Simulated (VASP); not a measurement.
# Ca2MgN2 (C2/m) in VASP: notebook, part 2 of 3

VASP 6.6.1. The steps go on from the part before.

### Step 3. Single point, PBE

Input file INCAR:

```
SYSTEM = Ca2MgN2
PREC = Accurate
ENCUT = 600
EDIFF = 1E-6
ISMEAR = 0
SIGMA = 0.1
LREAL = .False.
LASPH = .True.
NELM = 120
ALGO = Normal
ISIF = 2
LWAVE = .False.
LCHARG = .False.
GGA = PE
NBANDS = 24
GGA_COMPAT = .False.
```

Input file KPOINTS:

```
regular mesh
0
Gamma
  2 2 1
  0 0 0
```

Input file POSCAR:

```
Ca2MgN2
1.0
    3.1055337007     -1.7987363718      0.0000000000
    3.1055337007      1.7987363718      0.0000000000
   -0.0119057446      0.0000000000      8.2309665291
Ca Mg N
2 1 2
Direct
    0.6662775000      0.6662775000      0.2755630000
    0.3337225000      0.3337225000      0.7244370000
    0.0000000000      0.0000000000      0.0000000000
    0.6677860000      0.6677860000      0.8416470000
    0.3322140000      0.3322140000      0.1583530000
```

Potentials or basis: VASP PAW PBE potentials, release 64 (Ca_sv, Mg, N).

Launch:

```
$ cat potpaw_PBE.64/Ca_sv/POTCAR potpaw_PBE.64/Mg/POTCAR potpaw_PBE.64/N/POTCAR > POTCAR
$ mpirun -np 1 vasp_std > vasp.out
```

OUTCAR:

```text
SYSTEM = Ca2MgN2
   PREC = Accurate
   ENCUT = 600
   EDIFF = 1E-6
   ISMEAR = 0
   LREAL = .False.
   LASPH = .True.
   NELM = 120
   ISIF = 2
   GGA = PE

 ion  position               nearest neighbor table
   1  0.666  0.666  0.276-   5 2.29   5 2.29   5 2.29   3 3.07   3 3.07   3 3.07
   2  0.334  0.334  0.724-   4 2.29   4 2.29   4 2.29   3 3.07   3 3.07   3 3.07
   3  0.000  0.000  0.000-   4 2.44   5 2.44   4 2.45   4 2.45   5 2.45   5 2.45   2 3.07   1 3.07
                             2 3.07   1 3.07   1 3.07   2 3.07
   4  0.668  0.668  0.842-   2 2.29   2 2.29   2 2.29   3 2.44   3 2.45   3 2.45
   5  0.332  0.332  0.158-   1 2.29   1 2.29   1 2.29   3 2.44   3 2.45   3 2.45

  LATTYP: Found a base centered monoclinic cell.
 ALAT       =     6.2110674014
 B/A-ratio  =     0.5792036233
 C/A-ratio  =     1.3252110479
 COS(beta)  =    -0.0014464561

  Lattice vectors:

 A1 = (   3.1055337007,  -1.7987363718,   0.0000000000)
 A2 = (   3.1055337007,   1.7987363718,   0.0000000000)
 A3 = (  -0.0119057446,   0.0000000000,   8.2309665291)

Analysis of symmetry for initial positions (statically):
=====================================================================
 Subroutine PRICEL returns:
 Original cell was already a primitive cell.

 Routine SETGRP: Setting up the symmetry group for a
 base centered monoclinic supercell.

 Subroutine GETGRP returns: Found  4 space group operations
 (whereof  4 operations were pure point group operations)
 out of a pool of  4 trial point group operations.

The static configuration has the point symmetry C_2h.

Analysis of symmetry for dynamics (positions and initial velocities):
=====================================================================
 Subroutine PRICEL returns:
 Original cell was already a primitive cell.

 Routine SETGRP: Setting up the symmetry group for a
 base centered monoclinic supercell.

 Subroutine GETGRP returns: Found  4 space group operations
 (whereof  4 operations were pure point group operations)
 out of a pool of  4 trial point group operations.

The dynamic configuration has the point symmetry C_2h.

 Subroutine INISYM returns: Found  4 space group operations
 (whereof  4 operations are pure point group operations),
 and found     1 'primitive' translations

----------------------------------------------------------------------------------------

                                     Primitive cell

  volume of cell :      91.9570

  direct lattice vectors                    reciprocal lattice vectors
     3.105533701 -1.798736372  0.000000000     0.161002922 -0.277972919  0.000232884
     3.105533701  1.798736372  0.000000000     0.161002922  0.277972919  0.000232884
    -0.011905745  0.000000000  8.230966529     0.000000000  0.000000000  0.121492415

  length of vectors
     3.588842725  3.588842725  8.230975140     0.321233465  0.321233465  0.121492415

  position of ions in fractional coordinates (direct lattice)
     0.666277500  0.666277500  0.275563000
     0.333722500  0.333722500  0.724437000
     0.000000000  0.000000000  0.000000000
     0.667786000  0.667786000  0.841647000
     0.332214000  0.332214000  0.158353000

  ion indices of the primitive-cell ions
   primitive index   ion index
                 1           1
                 2           2
                 3           3
                 4           4
                 5           5

----------------------------------------------------------------------------------------

 KPOINTS: regular mesh

Automatic generation of k-mesh.
 Grid dimensions read from file:
 generate k-points for:    2    2    1

 Generating k-lattice:

  Cartesian coordinates                     Fractional coordinates (reciprocal lattice)
     0.080501461 -0.138986460  0.000116442     0.500000000  0.000000000  0.000000000
     0.080501461  0.138986460  0.000116442     0.000000000  0.500000000  0.000000000
     0.000000000  0.000000000  0.121492415     0.000000000  0.000000000  1.000000000

  Length of vectors
     0.160616732  0.160616732  0.121492415

  Shift w.r.t. Gamma in fractional coordinates (k-lattice)
     0.000000000  0.000000000  0.000000000

 Subroutine IBZKPT returns following result:
 ===========================================

 Found      3 irreducible k-points:

 Following reciprocal coordinates:
            Coordinates               Weight
  0.000000  0.000000  0.000000      1.000000
  0.500000  0.000000  0.000000      2.000000
  0.500000  0.500000  0.000000      1.000000
   k-points           NKPTS =      3   k-points in BZ     NKDIM =      3   number of bands    NBANDS=     24
   number of dos      NEDOS =    301   number of ions     NIONS =      5
   total plane-waves  NPLWV =  63000
   dimension x,y,z NGX =    30 NGY =   30 NGZ =   70
   dimension x,y,z NGXF=    60 NGYF=   60 NGZF=  140
   ions per type =               2   1   2
   NGX,Y,Z   is equivalent  to a cutoff of  13.90, 13.90, 14.14 a.u.
   NGXF,Y,Z  is equivalent  to a cutoff of  27.79, 27.79, 28.28 a.u.
 SYSTEM =  Ca2MgN2
   PREC   = accura    normal or accurate (medium, high low for compatibility)
   ISTART =      0    job   : 0-new  1-cont  2-samecut
   ICHARG =      2    charge: 1-file 2-atom 10-const
   ISPIN  =      1    spin polarized calculation?
   LNONCOLLINEAR =      F non collinear calculations
   LSORBIT =      F    spin-orbit coupling
   LASPH  =      T    aspherical Exc in radial PAW
   ENCUT  =  600.0 eV  44.10 Ry    6.64 a.u.   7.17  7.17 16.44*2*pi/ulx,y,z
   NELM   =    120;   NELMIN=  2; NELMDL= -5     # of ELM steps
   EDIFF  = 0.1E-05   stopping-criterion for ELM
   LREAL  =      F    real-space projection
   EDIFFG = 0.1E-04   stopping-criterion for IOM
   NSW    =      0    number of steps for IOM
   IBRION =     -1    ionic relax: 0-MD 1-quasi-New 2-CG
   NFREE  =      0    steps in history (QN), initial steepest desc. (CG)
   ISIF   =      2    stress and relaxation
   ISYM   =      2    0-nonsym 1-usesym 2-fastsym
   POTIM  = 0.5000    time-step for ionic-motion
   TEBEG  =    0.0;   TEEND  =   0.0 temperature during run
   PSTRESS=    0.0 pullay stress
   NELECT =      32.0000    total number of electrons
   NUPDOWN=      -1.0000    fix difference up-down
   EMIN   =  10.00;   EMAX   =-10.00  energy-range for DOS
   EFERMI =   0.00;   METHOD = LEGACY
   ISMEAR =     0;   SIGMA  =   0.10  broadening in eV -4-tet -1-fermi 0-gaus
   EFERMI_NEDOS =   21; number of points for ismear=-14 and -15
   IALGO  =     38    algorithm
   IMIX   =      4    mixing-type and parameters
     AMIX     =   0.40;   BMIX     =  1.00
     AMIX_MAG =   1.60;   BMIX_MAG =  1.00
  volume/ion in A,a.u.               =      18.39       124.11
  Fermi-wavevector in a.u.,A,eV,Ry     =   1.151498  2.176016 18.040622  1.325948
  Thomas-Fermi vector in A             =   2.288156
   LORBIT       =      0    0 simple, 1 ext, 2 COOP (PROOUT), +10 PAW based schemes
   GGA     = PE    functional components
   LHFCALC =     F    Hartree Fock is set to
   AEXX    =    0.0000 exact exchange contribution
   IVDW    =     0    specifies the selected vdW correction
   LEPSILON=     F    determine dielectric tensor
   LRPA    =     F    only Hartree local field effects (RPA)
 non-spin polarized calculation
 Gauss-broadening in eV      SIGMA  =   0.10
  energy-cutoff  :      600.00
  volume of cell :       91.96
 maximum number of plane-waves:      3080
 NGX is ok and might be reduce to    30
   NGX = 15   NGY = 15   NGZ = 33

 number of electron      32.0000001 magnetization

 Free energy of the ion-electron system (eV)
  ---------------------------------------------------
  ext. energy  EPLUGINS =         0.00000000
  ---------------------------------------------------
  free energy    TOTEN  =       -24.33108830 eV

  energy without entropy =      -24.28396515  energy(sigma->0) =      -24.30752672

 E-fermi :   2.2640     XC(G=0):  -9.1071

 val. band max:        2.2253089705   @ k =   0.5000   0.5000   0.0000
 cond. band min:       3.8306080014   @ k =   0.5000   0.0000   0.0000
 fundamental gap:      1.6052990308
 Fermi energy:         2.2640395447

 k-point     1 :       0.0000    0.0000    0.0000
  band No.  band energies     occupation
      1     -36.5340      2.00000
      2     -36.5306      2.00000
      3     -17.8733      2.00000
      4     -17.8060      2.00000
      5     -17.4556      2.00000
      6     -17.4549      2.00000
[... 16 lines left out ...]
     23       8.2376      0.00000
     24       8.2681      0.00000

 k-point     2 :       0.5000    0.0000    0.0000
  band No.  band energies     occupation
      1     -36.4958      2.00000
      2     -36.4948      2.00000
      3     -17.8890      2.00000
      4     -17.8797      2.00000
      5     -17.7551      2.00000
      6     -17.7333      2.00000
[... 16 lines left out ...]
     23       8.3596      0.00000
     24       9.2360      0.00000

 k-point     3 :       0.5000    0.5000    0.0000
  band No.  band energies     occupation
      1     -36.4953      2.00000
      2     -36.4943      2.00000
      3     -17.8909      2.00000
      4     -17.8817      2.00000
      5     -17.7543      2.00000
      6     -17.7328      2.00000
[... 16 lines left out ...]
     23       8.3635      0.00000
     24       9.2356      0.00000

------------------------ aborting loop because EDIFF is reached ----------------------------------------

  FORCE on cell =-STRESS in cart. coord.  units (eV):
  Direction    XX          YY          ZZ          XY          YZ          ZX
  --------------------------------------------------------------------------------------
  -------------------------------------------------------------------------------------
  Total       -0.9825356     -0.9605395      0.3206928      0.0000000      0.0000000     -0.0412839
  in kB      -17.1188386    -16.7355973      5.5874699      0.0000000      0.0000000     -0.7192946
  external PRESSURE =      -9.4223220 kB  Pullay stress =       0.0000000 kB

 VOLUME and BASIS-vectors are now :
 -----------------------------------------------------------------------------
  energy-cutoff  :      600.00
  volume of cell :       91.96
      direct lattice vectors                 reciprocal lattice vectors
     3.105533701 -1.798736372  0.000000000     0.161002922 -0.277972919  0.000232884
     3.105533701  1.798736372  0.000000000     0.161002922  0.277972919  0.000232884
    -0.011905745  0.000000000  8.230966529     0.000000000  0.000000000  0.121492415

 POSITION                                       TOTAL-FORCE (eV/Angst)
 -----------------------------------------------------------------------------------
      4.13501      0.00000      2.26815        -0.016571      0.000000     -0.231894
      2.06415      0.00000      5.96282         0.016571      0.000000      0.231894
      0.00000      0.00000      0.00000        -0.000000      0.000000      0.000000
      4.13764      0.00000      6.92757        -0.011412      0.000000      0.162452
      2.06152      0.00000      1.30340         0.011412      0.000000     -0.162452
 -----------------------------------------------------------------------------------
    total drift:                                0.000000     -0.000000      0.000000

  FREE ENERGIE OF THE ION-ELECTRON SYSTEM (eV)
  ---------------------------------------------------
  free  energy   TOTEN  =       -24.3310883036 eV

  energy  without entropy=      -24.2839651457  energy(sigma->0) =      -24.30752672
```

Wall time 18 s (1 thread of Intel Xeon Platinum 8259CL at 2.50GHz (Skylake/Cascade Lake), shared host); peak memory 0.24 GiB.

Results:

| Item | Value |
| --- | --- |
| Free energy | -24.3311 eV |
| Pressure | -0.9 GPa |
| Largest force | 0.232 eV/Å |
| Band gap on the k mesh | zero (bands 16 and 17 overlap by 0.36 eV) |

Forces in eV/Å, atoms in the order of the input:
```
Ca  -0.017  0.000 -0.232
Ca   0.017  0.000  0.232
Mg   0.000  0.000  0.000
N   -0.011  0.000  0.162
N    0.011  0.000 -0.162
```

Stress tensor (GPa, compression positive):
```
-1.71  0.00 -0.07
 0.00 -1.67  0.00
-0.07  0.00  0.56
```

Levels at points of the mesh, in eV from the Fermi level:
| k point | band 13 | band 14 | band 15 | band 16 | band 17 | band 18 | band 19 | band 20 |
| --- | --- | --- | --- | --- | --- | --- | --- | --- |
| (0.00, 0.00, 0.00) | -0.63 | -0.62 | -0.61 | -0.40 | -0.39 | 4.28 | 4.44 | 5.50 |
| (0.50, 0.00, 0.00) | -1.21 | -0.69 | -0.11 | -0.04 | 1.57 | 2.29 | 3.96 | 4.59 |
| (0.50, 0.50, 0.00) | -1.23 | -0.71 | -0.12 | -0.04 | 1.57 | 2.31 | 3.96 | 4.61 |

Caveat: the k points lie up to 1.01 Å⁻¹ apart, too coarse for converged energies, forces and pressures; semilocal functionals underestimate gaps, and a narrow one can read as zero.

### Step 4. Single point, PBE+D4

Input file INCAR:

```
SYSTEM = Ca2MgN2
PREC = Accurate
ENCUT = 600
EDIFF = 1E-6
ISMEAR = 0
SIGMA = 0.1
LREAL = .FALSE.
LASPH = .TRUE.
NELM = 120
ALGO = Normal
ISIF = 2
LWAVE = .FALSE.
LCHARG = .FALSE.
GGA = PE
IVDW = 13
NBANDS = 24
GGA_COMPAT = .FALSE.
```

Input file KPOINTS:

```
regular mesh
0
G
  2 2 1
  0 0 0
```

Input file POSCAR:

```
Ca2MgN2
1.0
    3.1055337007     -1.7987363718      0.0000000000
    3.1055337007      1.7987363718      0.0000000000
   -0.0119057446      0.0000000000      8.2309665291
Ca Mg N
2 1 2
Direct
    0.8832775000      1.5412775000      1.0955630000
    0.5507225000      1.2087225000      1.5444370000
    0.2170000000      0.8750000000      0.8200000000
    0.8847860000      1.5427860000      1.6616470000
    0.5492140000      1.2072140000      0.9783530000
```

Launch:

```
$ cat potpaw_PBE.64/Ca_sv/POTCAR potpaw_PBE.64/Mg/POTCAR potpaw_PBE.64/N/POTCAR > POTCAR
$ mpirun -np 1 vasp_std > vasp.out
```

Run time: 18 s. Hardware: 1 thread of Intel Xeon Platinum 8259CL at 2.50GHz (Skylake/Cascade Lake), shared host; peak memory 0.24 GiB.

The run converged. Its results:

- Free energy: -25.0372 eV
- Pressure: -2.2 GPa
- Largest force: 0.281 eV/Å
- Band gap on the k mesh: zero (bands 16 and 17 overlap by 0.36 eV)
- Dispersion energy per atom: -0.141 eV

Forces on the atoms (eV/Å):
```
Ca  -0.017  0.000 -0.280
Ca   0.017  0.000  0.280
Mg   0.000  0.000  0.000
N   -0.011  0.000  0.162
N    0.011  0.000 -0.162
```

Stress tensor (GPa, compression positive):
```
-3.07  0.00 -0.07
 0.00 -3.03  0.00
-0.07  0.00 -0.63
```

Levels at points of the mesh, in eV from the Fermi level:
```
           k point  band 13  band 14  band 15  band 16  band 17  band 18  band 19  band 20
(0.00, 0.00, 0.00)    -0.63    -0.62    -0.61    -0.40    -0.39     4.28     4.44     5.50
(0.50, 0.00, 0.00)    -1.21    -0.69    -0.11    -0.04     1.57     2.29     3.96     4.59
(0.50, 0.50, 0.00)    -1.23    -0.71    -0.12    -0.04     1.57     2.31     3.96     4.61
```

Caveat: the k points lie up to 1.01 Å⁻¹ apart, too coarse for converged energies, forces and pressures; semilocal functionals underestimate gaps, and a narrow one can read as zero.

### Step 5. Single point, BLYP

Input file INCAR:

```
AGGAC = 1.0
AGGAX = 1.0
ALDAC = 0.0
ALDAX = 1.0
ALGO = Normal
EDIFF = 1E-6
ENCUT = 600
GGA = B5
GGA_COMPAT = F
ISIF = 2
ISMEAR = 0
ISYM = 0
LASPH = T
LCHARG = F
LREAL = F
LWAVE = F
NBANDS = 24
NELM = 120
PREC = Accurate
SIGMA = 0.1
```

Input file KPOINTS:

```
k-points
0
Gamma
  2 2 1
```

Input file POSCAR:

```
Ca2MgN2
1.0
    3.1055337007     -1.7987363718      0.0000000000
    3.1055337007      1.7987363718      0.0000000000
   -0.0119057446      0.0000000000      8.2309665291
Ca Mg N
2 1 2
Direct
    0.6662775000      0.6662775000      0.2755630000
    0.3337225000      0.3337225000      0.7244370000
    0.0000000000      0.0000000000      0.0000000000
    0.6677860000      0.6677860000      0.8416470000
    0.3322140000      0.3322140000      0.1583530000
```

Launch:

```
$ cat potpaw_PBE.64/Ca_sv/POTCAR potpaw_PBE.64/Mg/POTCAR potpaw_PBE.64/N/POTCAR > POTCAR
$ mpirun -np 1 vasp_std > vasp.out
```

Wall time 52 s (1 thread of Intel Xeon Platinum 8259CL at 2.50GHz (Skylake/Cascade Lake), shared host); peak memory 0.23 GiB.

It converged, with:

| Property | Result |
| --- | --- |
| Free energy | -22.3333 eV |
| Pressure | 0.6 GPa |
| Largest force | 0.199 eV/Å |
| Band gap on the k mesh | zero (bands 16 and 17 overlap by 0.39 eV) |

Forces in eV/Å, atoms in the order of the input:
```
Ca  -0.016  0.000 -0.077
Ca   0.016  0.000  0.077
Mg   0.000  0.000  0.000
N   -0.011  0.000  0.198
N    0.011  0.000 -0.198
```

Stress tensor (GPa, compression positive):
```
-0.23  0.00 -0.08
 0.00 -0.21  0.00
-0.08  0.00  2.20
```

Levels at points of the mesh, in eV from the Fermi level:
```tsv
k point	band 13	band 14	band 15	band 16	band 17	band 18	band 19	band 20
(0.00, 0.00, 0.00)	-0.65	-0.64	-0.61	-0.42	-0.42	4.39	4.57	5.37
(0.50, 0.00, 0.00)	-1.19	-0.70	-0.13	-0.04	1.65	2.29	4.00	4.62
(0.00, 0.50, 0.00)	-1.19	-0.70	-0.13	-0.04	1.65	2.29	4.00	4.62
(0.50, 0.50, 0.00)	-1.21	-0.71	-0.14	-0.03	1.66	2.30	4.00	4.64
```

Caveat: the k points lie up to 1.01 Å⁻¹ apart, too coarse for converged energies, forces and pressures; semilocal functionals underestimate gaps, and a narrow one can read as zero; the PAW data sets were made with another functional, which shifts forces and pressure a little.

(Continued in part 3 of 3.)

The gap in the log of VASP goes by the Fermi energy; the results here count the filled bands.